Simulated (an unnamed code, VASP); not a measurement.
# Ga3Se: VASP beside the unnamed code

```
CELL_PARAMETERS angstrom
4.49216 0.03322 0.01708
0.03322 4.44733 -0.02159
0.01708 -0.02159 4.38764
ATOMIC_POSITIONS crystal
Ga 0.98269 0.50362 0.49803
Ga 0.50700 0.00168 0.50538
Ga 0.50183 0.50982 0.99390
Se 0.01641 0.01057 0.00900
```

Change from the starting cell: kmesh displaced: [4, 4, 4] Gamma-centred.

Alike in both runs: task single point; functional PBEsol; k mesh 4 × 4 × 4; occupations gaussian, width 0.1 eV; no spin polarisation.

```csv
,VASP,unnamed code
version,VASP 6.6.1,unnamed code
potentials or method,"VASP PAW PBE potentials, release 64 (Ga_d, Se), cutoff 500 eV","scalar-relativistic, plane waves, PAW"
valence electrons in the cell,45,55
```

|  | VASP | unnamed code | unnamed code less VASP |
| --- | --- | --- | --- |
| gap on the k mesh at the Fermi level (eV) | none | none | - |
| pressure (GPa) | -3.4 | -3.4 | -0.03 |
| traceless stress, the component that is largest in VASP (GPa) | -0.45 | -0.45 | 0.000 |
| rms of the force components (eV/Å) | 0.054 | 0.054 | 0.0000 |

VASP's potentials were made for PBE, not for PBEsol. Atom by atom the forces differ by 0.001 eV/Å (rms over components). A gap of «none» marks a metal or a gap that the smearing closes. VASP's potentials hold 45 valence electrons a cell and the unnamed code's 55, so a difference there can come from the potentials and not from the codes.

Run times:

|  | VASP | unnamed code |
| --- | --- | --- |
| wall time | not given | 7.3 s |
| run on | 1 core | 1 thread |
| processor | Intel Xeon 8259CL | Arm Neoverse V2 |
| launch command | `mpirun -np 1 vasp_std > vasp.out` | `dft run input.yaml --threads 1 --pin off --max-ram 2560MiB --backend cpu --events-out ev --progress --plain --runs-dir out` |

Each run was timed once on a shared host, so it is rough. A run may also have computed things that aren't shown. The unnamed code was a development build.
